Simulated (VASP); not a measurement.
Set up this calculation in VASP 6.6.1, as the native input.

* Task: single point
* Functional: PBEsol
* Potentials or basis: VASP PAW PBE potentials, release 64 (Si, Cl)
* Cutoff: 500 eV
* k mesh: 6 × 6 × 2
* Occupations: gaussian, width 0.1 eV
* Spin: no spin polarisation
* Dipole correction: no
* Further INCAR settings: ALGO = Normal; EDIFF = 1e-06; NBANDS = 19

The structure of SiCl lies in POSCAR:

```
SiCl
1.0
    3.3988498972      0.0000000000      0.0000000000
   -1.6994249486      2.9434903546      0.0000000000
    0.0000000000      0.0000000000      9.7782676577
Si Cl
2 2
Direct
    0.3333333300      0.6666666700      0.3205100000
    0.6666666700      0.3333333300      0.8205100000
    0.3333333300      0.6666666700      0.0544910000
    0.6666666700      0.3333333300      0.5544910000
```

This cell differs from its parent crystal: Sn replaced by Si, lengths x 0.930, strained.

These files were run (other wordings do the same):

INCAR

```
SYSTEM = SiCl
PREC     = Accurate       ! precision mode
ENCUT    = 500            ! plane-wave cutoff, eV
EDIFF    = 1E-6           ! SCF threshold, eV
ISMEAR   = 0              ! smearing method
SIGMA    = 0.1            ! smearing width, eV
LREAL    = .False.        ! projectors in reciprocal space
LASPH    = .True.         ! aspherical terms in the spheres
NELM     = 120            ! most SCF steps
ALGO     = Normal         ! electronic algorithm
ISIF     = 2              ! what is computed and relaxed
LWAVE    = .False.        ! write WAVECAR
LCHARG   = .False.        ! write CHGCAR
GGA      = PS             ! functional
NBANDS   = 19             ! bands
GGA_COMPAT= .False.
```

KPOINTS

```
Automatic mesh
0
Gamma
  6 6 2
  0 0 0
```

Potentials or basis: VASP PAW PBE potentials, release 64 (Si, Cl).

The run is started by

```sh
$ cat potpaw_PBE.64/Si/POTCAR potpaw_PBE.64/Cl/POTCAR > POTCAR
$ mpirun -np 1 vasp_std > vasp.out
```

Results of the run:

```json
{
  "Pressure": "-9.1 GPa",
  "Largest force": "0.545 eV/Å",
  "Band gap on the k mesh": "zero (bands 11 and 12 overlap by 3.63 eV)"
}
```

Caveat: the cell differs from its parent crystal (Sn replaced by Si, lengths x 0.930, strained); the stress differs along the axes, from -15 to -6 GPa; the PAW data sets were made with another functional, which shifts forces and pressure a little.

Wall time 44 s on 1 thread of Intel Xeon 8481C, on a shared host, peak memory 0.22 GiB.
